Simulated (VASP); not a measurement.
Crystal: TeW.

```
CELL_PARAMETERS angstrom
3.90504 0.00000 0.00000
0.00000 3.90504 0.00000
0.00000 0.00000 3.90504
ATOMIC_POSITIONS crystal
Te 0.50000 0.50000 0.50000
W 0.00000 0.00000 0.00000
```

The cell was generated, and may not be a known phase.

```yaml
Program: VASP 6.6.1
Task: relaxation of cell and atoms
Functional: PBE
Potentials_or_basis: VASP PAW PBE potentials, release 64 (Te, W_sv)
Cutoff: 500 eV
k_mesh: 5 × 5 × 5
Occupations: gaussian, width 0.2 eV
Spin: no spin polarisation
```

At the start: pressure -24.4 GPa; volume 29.77 Å³/atom.

**Question.** Where does the relaxation end?

**Answer.** Over 5 steps the energy falls by 1410.2 meV/atom and the volume is 18.59 Å³/atom (-37.6 %); space group Pm-3m (No. 221, to 0.1 Å) before and after.

Step by step:
```tsv
step	energy change (eV)	largest force (eV/Å)	pressure (GPa)	volume (Å³)
1	0.0000	0.0000	-24.37	59.55
2	-0.8748	0.0000	91.42	28.43
3	-2.8075	0.0000	-4.24	38.18
4	-2.8189	0.0000	-1.52	37.56
5	-2.8204	0.0000	0.22	37.18
```

Final structure:
```xyz
2
Lattice="3.3377 0.0000 0.0000 0.0000 3.3377 0.0000 0.0000 0.0000 3.3377" Properties=species:S:1:pos:R:3 pbc="T T T"
Te    1.6689    1.6689    1.6689
W     0.0000    0.0000    0.0000
```

Caveat: the volume moved by over 15 % at a fixed basis, so the end points are rough.

Run time: the PBE cell relaxation behind this (2 atoms in its input) took 31 s of wall time on one MPI rank of AMD EPYC 7R13 (Zen 3). Launch command: `mpirun -np 1 vasp_std > vasp.out`. The host was shared with other jobs.
